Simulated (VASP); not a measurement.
# CrO2 (P4_2/mnm) in VASP: single point with PBEsol

Aim: the single point of CrO2 with PBEsol.

Everything below comes from runs of VASP 6.6.1. Logs are shortened: lines on timing, memory, paths and dates and some standing lists are left out, and cuts for length are marked.

### Step 1. The cell of the first run

It takes space group P4_2/mnm (No. 136, tetragonal). Conventional cell: a = 4.395 Å, b = 4.395 Å, c = 2.884 Å, α = 90.00°, β = 90.00°, γ = 90.00°. Cr (site symmetry mmm) has 6 O at 1.89 Å within 2.5 Å. Within 2.5 Å of O (site symmetry m2m) lie 3 Cr at 1.89 Å and 1 O at 2.44 Å.

### Step 2. Single point, PBEsol, collinear spin, ferromagnetic start

Input file INCAR:

```
SYSTEM = CrO2
PREC = Accurate
ENCUT = 700
EDIFF = 1E-6
ISMEAR = 0
SIGMA = 0.1
LREAL = .FALSE.
LASPH = .TRUE.
NELM = 200
ALGO = Normal
ISIF = 2
LWAVE = .FALSE.
LCHARG = .FALSE.
ISPIN = 2
MAGMOM = 1.78 1.78 0 0 0 0
LORBIT = 11
LMAXMIX = 4
GGA = PS
NBANDS = 39
GGA_COMPAT = .FALSE.
```

Input file KPOINTS:

```
regular mesh
0
G
  4 4 8
  0 0 0
```

Input file POSCAR:

```
CrO2
1.0
    4.3948821687      0.0000000000      0.0000000000
    0.0000000000      4.3948821687      0.0000000000
    0.0000000000      0.0000000000      2.8840379485
Cr O
2 4
Direct
    0.0000000000      0.0000000000      0.0000000000
    0.5000000000      0.5000000000      0.5000000000
    0.3033346287      0.3033346287      0.0000000000
    0.6966653713      0.6966653713      0.0000000000
    0.8033346287      0.1966653713      0.5000000000
    0.1966653713      0.8033346287      0.5000000000
```

Potentials or basis: VASP PAW PBE potentials, release 64 (Cr_sv, O).

Launch:

```console
$ cat potpaw_PBE.64/Cr_sv/POTCAR potpaw_PBE.64/O/POTCAR > POTCAR
$ mpirun -np 1 vasp_std > vasp.out
```

OUTCAR:

```text
SYSTEM = CrO2
   PREC = Accurate
   ENCUT = 700
   EDIFF = 1E-6
   ISMEAR = 0
   LREAL = .FALSE.
   LASPH = .TRUE.
   NELM = 200
   ISIF = 2
   ISPIN = 2
   LORBIT = 11
   GGA = PS

 ion  position               nearest neighbor table
   1  0.000  0.000  0.000-   3 1.89   4 1.89   5 1.89   6 1.89   5 1.89   6 1.89
   2  0.500  0.500  0.500-   5 1.89   6 1.89   3 1.89   4 1.89   3 1.89   4 1.89
   3  0.303  0.303  0.000-   1 1.89   2 1.89   2 1.89
   4  0.697  0.697  0.000-   1 1.89   2 1.89   2 1.89
   5  0.803  0.197  0.500-   2 1.89   1 1.89   1 1.89
   6  0.197  0.803  0.500-   2 1.89   1 1.89   1 1.89

  LATTYP: Found a simple tetragonal cell.
 ALAT       =     4.3948821687
 C/A-ratio  =     0.6562264556

  Lattice vectors:

 A1 = (   4.3948821687,   0.0000000000,   0.0000000000)
 A2 = (   0.0000000000,   4.3948821687,   0.0000000000)
 A3 = (   0.0000000000,   0.0000000000,   2.8840379485)

Analysis of symmetry for initial positions (statically):
=====================================================================
 Subroutine PRICEL returns:
 Original cell was already a primitive cell.

 Routine SETGRP: Setting up the symmetry group for a
 simple tetragonal supercell.

 Subroutine GETGRP returns: Found 16 space group operations
 (whereof  8 operations were pure point group operations)
 out of a pool of 16 trial point group operations.

The static configuration has the point symmetry D_2h.
 The point group associated with its full space group is D_4h.

Analysis of symmetry for dynamics (positions and initial velocities):
=====================================================================
 Subroutine PRICEL returns:
 Original cell was already a primitive cell.

 Routine SETGRP: Setting up the symmetry group for a
 simple tetragonal supercell.

 Subroutine GETGRP returns: Found 16 space group operations
 (whereof  8 operations were pure point group operations)
 out of a pool of 16 trial point group operations.

The dynamic configuration has the point symmetry D_2h.
 The point group associated with its full space group is D_4h.

Analysis of structural, dynamic, and magnetic symmetry:
=====================================================================
 Subroutine PRICEL returns:
 Original cell was already a primitive cell.

 Routine SETGRP: Setting up the symmetry group for a
 simple tetragonal supercell.

 Subroutine GETGRP returns: Found 16 space group operations
 (whereof  8 operations were pure point group operations)
 out of a pool of 16 trial point group operations.

The overall configuration has the point symmetry D_2h.
 The point group associated with its full space group is D_4h.
[... 145 lines left out ...]

 number of electron      52.0000012 magnetization       3.9999932

 Free energy of the ion-electron system (eV)
  ---------------------------------------------------
  ext. energy  EPLUGINS =         0.00000000
  ---------------------------------------------------
  free energy    TOTEN  =       -53.41993748 eV

  energy without entropy =      -53.41207115  energy(sigma->0) =      -53.41600432

 E-fermi :   7.2055     XC(G=0): -12.3594

 val. band max:        7.2036277184   @ k =   0.2500   0.2500   0.2500
 cond. band min:       7.2717512752   @ k =   0.5000   0.5000   0.5000
 fundamental gap:      0.0681235568
 Fermi energy:         7.2054859128

 spin component 1

 k-point     1 :       0.0000    0.0000    0.0000
  band No.  band energies     occupation
      1     -66.0549      1.00000
      2     -66.0484      1.00000
      3     -37.5641      1.00000
      4     -37.5641      1.00000
      5     -37.4359      1.00000
      6     -37.4359      1.00000
[... 973 lines left out ...]
     37      20.6353      0.00000
     38      20.6354      0.00000

 [... further k-points ...]

 spin component 2

 k-point     1 :       0.0000    0.0000    0.0000
  band No.  band energies     occupation
      1     -63.8619      1.00000
      2     -63.8544      1.00000
      3     -35.5991      1.00000
      4     -35.5991      1.00000
      5     -35.2631      1.00000
      6     -35.2631      1.00000
[... 973 lines left out ...]
     37      21.1670      0.00000
     38      21.1689      0.00000

 [... further k-points ...]

 [bands above 38 left out]

------------------------ aborting loop because EDIFF is reached ----------------------------------------

  FORCE on cell =-STRESS in cart. coord.  units (eV):
  Direction    XX          YY          ZZ          XY          YZ          ZX
  --------------------------------------------------------------------------------------
  -------------------------------------------------------------------------------------
  Total       -0.3067343     -0.3067343     -0.1751600      0.0000000      0.0000000      0.0000000
  in kB       -8.8222132     -8.8222132     -5.0379049      0.0000000      0.0000000      0.0000000
  external PRESSURE =      -7.5607771 kB  Pullay stress =       0.0000000 kB

 VOLUME and BASIS-vectors are now :
 -----------------------------------------------------------------------------
  energy-cutoff  :      700.00
  volume of cell :       55.71
      direct lattice vectors                 reciprocal lattice vectors
     4.394882169  0.000000000  0.000000000     0.227537386  0.000000000  0.000000000
     0.000000000  4.394882169  0.000000000     0.000000000  0.227537386  0.000000000
     0.000000000  0.000000000  2.884037949     0.000000000  0.000000000  0.346736076

 POSITION                                       TOTAL-FORCE (eV/Angst)
 -----------------------------------------------------------------------------------
      0.00000      0.00000      0.00000         0.000000      0.000000      0.000000
      2.19744      2.19744      1.44202         0.000000      0.000000      0.000000
      1.33312      1.33312      0.00000        -0.007245     -0.007245      0.000000
      3.06176      3.06176      0.00000         0.007245      0.007245      0.000000
      3.53056      0.86432      1.44202        -0.007245      0.007245      0.000000
      0.86432      3.53056      1.44202         0.007245     -0.007245      0.000000
 -----------------------------------------------------------------------------------
    total drift:                                0.000000     -0.000000     -0.000000

  FREE ENERGIE OF THE ION-ELECTRON SYSTEM (eV)
  ---------------------------------------------------
  free  energy   TOTEN  =       -53.4199374829 eV

  energy  without entropy=      -53.4120711544  energy(sigma->0) =      -53.41600432

 total charge

# of ion       s       p       d       tot
------------------------------------------
    1        2.162   6.058   3.381  11.601
    2        2.162   6.058   3.381  11.601
    3        1.563   3.465   0.000   5.028
    4        1.563   3.465   0.000   5.028
    5        1.563   3.465   0.000   5.028
    6        1.563   3.465   0.000   5.028
--------------------------------------------------
tot         10.576  25.976   6.762  43.313

 magnetization (x)

# of ion       s       p       d       tot
------------------------------------------
    1        0.012   0.012   1.891   1.915
    2        0.012   0.012   1.891   1.915
    3       -0.003  -0.058   0.000  -0.060
    4       -0.003  -0.058   0.000  -0.060
    5       -0.003  -0.058   0.000  -0.060
    6       -0.003  -0.058   0.000  -0.060
--------------------------------------------------
tot          0.014  -0.206   3.781   3.589
```

OSZICAR:

```text
N       E                     dE             d eps       ncg     rms          rms(c)
DAV:   1     0.885322548612E+03    0.88532E+03   -0.32493E+04  6262   0.321E+03
DAV:   2     0.126180706805E+02   -0.87270E+03   -0.83166E+03  5496   0.739E+02
DAV:   3    -0.628584926078E+02   -0.75477E+02   -0.73458E+02  6777   0.229E+02
DAV:   4    -0.676273623220E+02   -0.47689E+01   -0.47341E+01  8912   0.458E+01
DAV:   5    -0.682298631537E+02   -0.60250E+00   -0.60156E+00  6823   0.148E+01    0.403E+01
DAV:   6    -0.609539043618E+02    0.72760E+01   -0.63591E+01  7634   0.136E+02    0.519E+01
DAV:   7    -0.548696051070E+02    0.60843E+01   -0.56491E+01  8404   0.118E+02    0.158E+01
DAV:   8    -0.534205182074E+02    0.14491E+01   -0.27801E+00  7880   0.275E+01    0.592E+00
DAV:   9    -0.534304128185E+02   -0.98946E-02   -0.54132E-01  9009   0.981E+00    0.333E+00
DAV:  10    -0.534157400054E+02    0.14673E-01   -0.12569E-01  8843   0.509E+00    0.156E+00
DAV:  11    -0.534238638307E+02   -0.81238E-02   -0.11362E-02  8334   0.133E+00    0.982E-01
DAV:  12    -0.534211275288E+02    0.27363E-02   -0.44341E-03  8894   0.119E+00    0.437E-01
DAV:  13    -0.534199259734E+02    0.12016E-02   -0.18557E-03  8475   0.804E-01    0.129E-01
DAV:  14    -0.534199328805E+02   -0.69072E-05   -0.28453E-04  7982   0.191E-01    0.367E-02
DAV:  15    -0.534199365850E+02   -0.37044E-05   -0.24288E-05  8331   0.657E-02    0.155E-02
DAV:  16    -0.534199374829E+02   -0.89795E-06   -0.13777E-06  3977   0.169E-02
   1 F= -.53419937E+02 E0= -.53416004E+02  d E =-.786633E-02  mag=     4.0000
```

It took 2.8 min on 1 thread of Intel Xeon Platinum 8488C (Sapphire Rapids), shared host; peak memory 0.32 GiB.

Results:

```
Free energy                                           : -53.4199 eV
Pressure                                              : -0.8 GPa
Largest force                                         : 0.010 eV/Å
Band gap on the k mesh                                : zero (filled and empty bands overlap)
Net moment                                            : 4.00 μB per cell
Site moments                                          : Cr +1.92; O -0.06 μB
Valence electrons inside the program's atomic spheres : Cr 11.60; O 5.03
```

Forces in eV/Å, atoms in the order of the input:
```
Cr   0.000  0.000  0.000
Cr   0.000  0.000  0.000
O   -0.007 -0.007  0.000
O    0.007  0.007  0.000
O   -0.007  0.007  0.000
O    0.007 -0.007  0.000
```

Levels at points of the mesh, in eV from the Fermi level:
Spin up:
| k point | band 24 | band 25 | band 26 | band 27 | band 28 | band 29 | band 30 | band 31 | band 32 | band 33 |
| --- | --- | --- | --- | --- | --- | --- | --- | --- | --- | --- |
| (0.00, 0.00, 0.00) | -1.38 | -1.38 | -1.16 | -1.16 | -1.15 | -0.68 | 1.16 | 1.25 | 3.87 | 3.87 |
| (0.50, 0.00, 0.00) | -1.81 | -0.77 | -0.77 | -0.33 | -0.33 | 0.36 | 0.36 | 3.37 | 3.37 | 3.54 |
| (0.50, 0.50, 0.00) | -2.29 | -1.51 | -1.51 | -1.14 | -1.14 | 0.92 | 0.92 | 2.82 | 2.82 | 3.84 |
| (0.00, 0.00, 0.50) | -2.91 | -0.63 | -0.63 | -0.05 | -0.05 | 0.79 | 0.79 | 2.49 | 2.49 | 3.03 |
| (0.50, 0.00, 0.50) | -2.10 | -1.51 | -1.51 | -0.63 | -0.63 | 0.97 | 0.97 | 1.72 | 1.72 | 4.39 |
| (0.50, 0.50, 0.50) | -1.89 | -0.62 | -0.62 | -0.32 | -0.32 | 0.07 | 0.07 | 3.04 | 3.04 | 3.08 |
Spin down:
```
           k point  band 21  band 22  band 23  band 24  band 25  band 26  band 27  band 28
(0.00, 0.00, 0.00)    -1.84    -1.48    -1.48    -1.03     0.77     0.83     1.07     1.07
(0.50, 0.00, 0.00)    -3.04    -3.04    -1.87    -1.87     1.47     1.47     1.69     1.69
(0.50, 0.50, 0.00)    -2.68    -2.68    -2.33    -2.33     0.80     0.80     1.09     1.09
(0.00, 0.00, 0.50)    -3.83    -3.83    -2.76    -2.76     1.57     1.57     2.01     2.01
(0.50, 0.00, 0.50)    -3.34    -3.34    -2.22    -2.22     0.51     0.51     2.05     2.05
(0.50, 0.50, 0.50)    -2.55    -2.55    -1.79    -1.79     1.19     1.19     1.88     1.88
```

Caveat: the PAW data sets were made with another functional, which shifts forces and pressure a little; semilocal functionals often make such compounds metallic where correlation or magnetic order opens a gap, which also shifts bond lengths; the run started ferromagnetic, and an antiferromagnetic order may lie lower in energy. With open d or f shells a metallic result of PBEsol can be an artefact of self-interaction; +U or a hybrid may open a gap.

The gap in the log of VASP goes by the Fermi energy; the results here count the filled bands.